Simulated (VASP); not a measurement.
Input of a VASP 6.6.1 run:

File INCAR:

```
SYSTEM = SiO2
ALGO     = Normal         ! electronic algorithm
EDIFF    = 1E-6           ! SCF threshold, eV
ENCUT    = 600            ! plane-wave cutoff, eV
GGA      = PS             ! functional
GGA_COMPAT= .False.      
ISIF     = 2              ! what is computed and relaxed
ISMEAR   = 0              ! smearing method
LASPH    = .True.         ! aspherical terms in the spheres
LCHARG   = .False.        ! write CHGCAR
LREAL    = .False.        ! projectors in reciprocal space
LWAVE    = .False.        ! write WAVECAR
NBANDS   = 82             ! bands
NELM     = 120            ! most SCF steps
PREC     = Accurate       ! precision mode
SIGMA    = 0.02           ! smearing width, eV
```

Contents of KPOINTS:

```
Automatic mesh
0
Gamma
  2 2 2
  0.5 0.5 0.5
```

File POSCAR:

```
SiO2
1.0
    4.9817497440      4.9817497440      0.0000000000
    4.9817497440     -4.9817497440      0.0000000000
    0.0000000000      0.0000000000     -7.3354252818
Si O
8 16
Direct
    0.4992644745     -0.0007430904      0.4987977815
    0.4991059768      0.4998484956     -0.0011918418
   -0.0005682506      0.4994856540      0.4987261002
   -0.0007679162      0.0001138007     -0.0012834813
    0.2495756241      0.2495542536      0.2488691843
    0.2489756770      0.7497347425      0.7488934336
    0.7495329445      0.7496532374      0.2486551449
    0.7489191442      0.2498228292      0.7486307386
    0.1730659733      0.4225748374      0.3743064700
    0.1722319481      0.9233906402      0.8733771945
    0.6727461526      0.9225104376      0.3741140566
    0.6719241021      0.4233198381      0.8731514284
    0.4227784486      0.3264689416      0.1238871991
    0.4223227332      0.8260651790      0.6237701031
    0.9225564623      0.8267955041      0.1236309216
    0.9221370489      0.3263094837      0.6234797744
    0.0762179502      0.1731965845      0.1237917674
    0.0758033212      0.6727077339      0.6239621585
    0.5762179575      0.6729705761      0.1237351096
    0.5757599952      0.1725736898      0.6238266864
    0.3262553333      0.0759562947      0.3734572938
    0.3254580196      0.5767903212      0.8744307302
    0.8266581662      0.5762326060      0.3731706689
    0.8258056225      0.0770232459      0.8740847834
```

Potentials or basis: VASP PAW PBE potentials, release 64 (Si, O).

Launch:

```console
$ cat potpaw_PBE.64/Si/POTCAR potpaw_PBE.64/O/POTCAR > POTCAR
$ mpirun -np 1 vasp_std > vasp.out
```

(1) What does it give for the band gap on the k mesh?

(2) Estimate the largest force.

Answers

(1) 6.78 eV.

(2) 0.020 eV/Å.

Caveat: the PAW data sets were made with another functional, which shifts forces and pressure a little; a shifted mesh leaves out Γ, where band edges can lie.

The PBEsol single point behind this (24 atoms in its input) needed 4 min on one MPI rank of virtual AMD Turin. The host was shared, so the time is rough.
